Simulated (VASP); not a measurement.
# SiSO: single point with PBE

The system is SiSO, a slab with vacuum.

```
Si O S
1.0
     2.93448    0.00000    0.00000
    -1.46724    2.54133    0.00000
     0.00000    0.00000   28.74923
Si O S
1 1 1
Direct
  0.33333 0.66667 0.31846
  0.66667 0.33333 0.35375
  0.66667 0.33333 0.26694
```

```
Program             : VASP 6.6.1
Task                : single point
Functional          : PBE
Potentials or basis : VASP PAW PBE potentials, release 64 (Si, O, S)
Cutoff              : 520 eV
k mesh              : 12 × 12 × 1
Occupations         : fermi-dirac, width 0.02 eV
Spin                : no spin polarisation
```

* Largest force: 0.513 eV/Å
* Band gap on the k mesh: zero (filled and empty bands touch)
* Work function of the upper face: 5.54 eV
* Work function of the lower face: 4.49 eV

Forces on the atoms (eV/Å):
```
Si   0.000  0.000  0.122
O    0.000  0.000  0.391
S    0.000  0.000 -0.513
```

Levels at points of the mesh, in eV from the Fermi level:
```csv
k point,band 6,band 7,band 8,band 9,band 10,band 11
"(0.00, 0.00, 0.00)",-3.70,-0.14,0.00,0.00,3.92,4.75
"(0.50, 0.00, 0.00)",-5.96,-2.23,-2.20,0.54,0.99,4.78
```

Run time: 55 s on 1 thread of Intel(R) Xeon(R) 6975P-C (Granite Rapids) (shared host), peak memory 0.38 GiB.
